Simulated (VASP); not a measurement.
A run of VASP 6.6.1 is set up as follows.

File INCAR:

```
SYSTEM = MgO
PREC     = Accurate       ! precision mode
ENCUT    = 600            ! plane-wave cutoff, eV
EDIFF    = 1E-6           ! SCF threshold, eV
ISMEAR   = 0              ! smearing method
SIGMA    = 0.01           ! smearing width, eV
LREAL    = .False.        ! projectors in reciprocal space
LASPH    = .True.         ! aspherical terms in the spheres
NELM     = 120            ! most SCF steps
ALGO     = Normal         ! electronic algorithm
ISIF     = 2              ! what is computed and relaxed
LWAVE    = .False.        ! write WAVECAR
LCHARG   = .False.        ! write CHGCAR
GGA      = PE             ! functional
NBANDS   = 11             ! bands
GGA_COMPAT= .False.
```

KPOINTS

```
Automatic mesh
0
Gamma
  8 8 8
  0 0 0
```

File POSCAR:

```
MgO
1.0
    0.0000000000      2.1268522608      2.1268522608
    2.1268522608      0.0000000000      2.1268522608
    2.1268522608      2.1268522608      0.0000000000
Mg O
1 1
Direct
    0.0000000000      0.0000000000      0.0000000000
    0.5000000000      0.5000000000      0.5000000000
```

Potentials or basis: VASP PAW PBE potentials, release 64 (Mg, O).

Run with:

```console
$ cat potpaw_PBE.64/Mg/POTCAR potpaw_PBE.64/O/POTCAR > POTCAR
$ mpirun -np 1 vasp_std > vasp.out
```

Task: What does it give for the band gap on the k mesh?

Result: 4.45 eV.

Task: Predict the pressure.

Result: -1.0 GPa.

A hybrid or GW would open this gap; PBE tends to underestimate it.

The PBE single point behind this (2 atoms in its input) needed 3.7 s on one MPI rank of Intel Xeon Platinum 8488C (Sapphire Rapids). The host was shared with other jobs, which can slow a run.
